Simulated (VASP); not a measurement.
Input of a VASP 6.6.1 run:

File POSCAR:

```
WSeS
1.0
    3.2628297587      0.0000000000      0.0000000000
   -1.6314148794      2.8256934593      0.0000000000
    0.0000000000      0.0000000000     30.5333788144
W S Se
1 1 1
Direct
    0.0000000000      0.0000000000      0.2971836955
    0.3333333333      0.6666666667      0.3465573520
    0.6666666667      0.3333333333      0.2405371113
```

The input INCAR.step1:

```
SYSTEM = WSeS
ALGO = Normal
DIPOL = 0.5 0.5 0.295
EDIFF = 1E-5
ENCUT = 400
GGA = PE
GGA_COMPAT = .False.
IDIPOL = 3
ISIF = 2
ISMEAR = -1
LASPH = .True.
LCHARG = .False.
LDIPOL = .True.
LREAL = .False.
LWAVE = .True.
NBANDS = 20
NELM = 120
NELMDL = -8
PREC = Accurate
SIGMA = 0.02
```

Contents of INCAR.step2:

```
SYSTEM = WSeS
AEXX = 0.1
ALGO = Normal
DIPOL = 0.5 0.5 0.295
EDIFF = 1E-6
ENCUT = 400
GGA = PE
GGA_COMPAT = .False.
HFSCREEN = 0.1
IDIPOL = 3
ISIF = 2
ISMEAR = -1
ISTART = 1
LASPH = .True.
LCHARG = .False.
LDIPOL = .True.
LHFCALC = .True.
LREAL = .False.
LWAVE = .False.
NBANDS = 20
NELM = 120
PREC = Accurate
PRECFOCK = Normal
SIGMA = 0.02
```

KPOINTS

```
k-points
0
Gamma
  6 6 1
  0 0 0
```

Potentials or basis: VASP PAW PBE potentials, release 64 (W_sv, S, Se).

Launch:

```console
$ cat potpaw_PBE.64/W_sv/POTCAR potpaw_PBE.64/S/POTCAR potpaw_PBE.64/Se/POTCAR > POTCAR
$ cp INCAR.step1 INCAR
$ mpirun -np 1 vasp_std > vasp.out
$ cp INCAR.step2 INCAR
$ mpirun -np 1 vasp_std > vasp.out
```

Q: Predict the largest force.

A: 0.161 eV/Å.

Q: Predict the band gap on the k mesh.

A: Zero (band 13 reaches -1.63 eV, above the bottom of band 14 at -2.46 eV).

Forces on the atoms (eV/Å):
```
W    0.000  0.000 -0.161
S    0.000  0.000  0.137
Se   0.000  0.000  0.024
```

Caveat: the k points lie up to 0.37 Å⁻¹ apart; the PAW data sets were made with another functional, which shifts forces and pressure a little; spin-orbit coupling is left out, which moves the levels of the heavy elements.

Run time: the VASP run behind this (3 atoms in its input) needed 10 min of wall time on one MPI rank of Intel Xeon Platinum 8488C (Sapphire Rapids). The host was shared with other jobs.
